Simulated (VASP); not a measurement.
The system is CO2, in a box.

```
C O
1.0
    12.00000    0.00000    0.00000
     0.00000   12.50000    0.00000
     0.00000    0.00000   13.00000
C O
1 2
Cartesian
  6.0000 6.2500 6.5000
  6.0000 6.2500 7.6706
  6.0000 6.2500 5.3294
```

Base run:

```yaml
Program: VASP 6.6.1
Functional: PBE
Potentials_or_basis: VASP PAW PBE potentials, release 64 (C_h, O_h)
Cutoff: 1000 eV
k_mesh: 1 × 1 × 1
Occupations: gaussian, width 0.01 eV
Spin: no spin polarisation
```

Its results: gap between the frontier levels 8.07 eV; largest force 0.009 eV/Å.

**Question.** The run is repeated on the same cell with these changes: functional from PBE to RPBE. What comes out?

**Answer.** Gap between the frontier levels 7.94 eV; largest force 0.425 eV/Å.

Caveats: the PAW data sets were made with another functional, which shifts forces and pressure a little (at least some runs).

Timing: of two timed runs behind this (inputs of 3 atoms), the shorter took 5.1 min of wall time and the longer 6.1 min, on one MPI rank of Intel Xeon Platinum 8375C (Ice Lake) or Intel Xeon Platinum 8488C (Sapphire Rapids). The hosts were shared, so the times are rough.
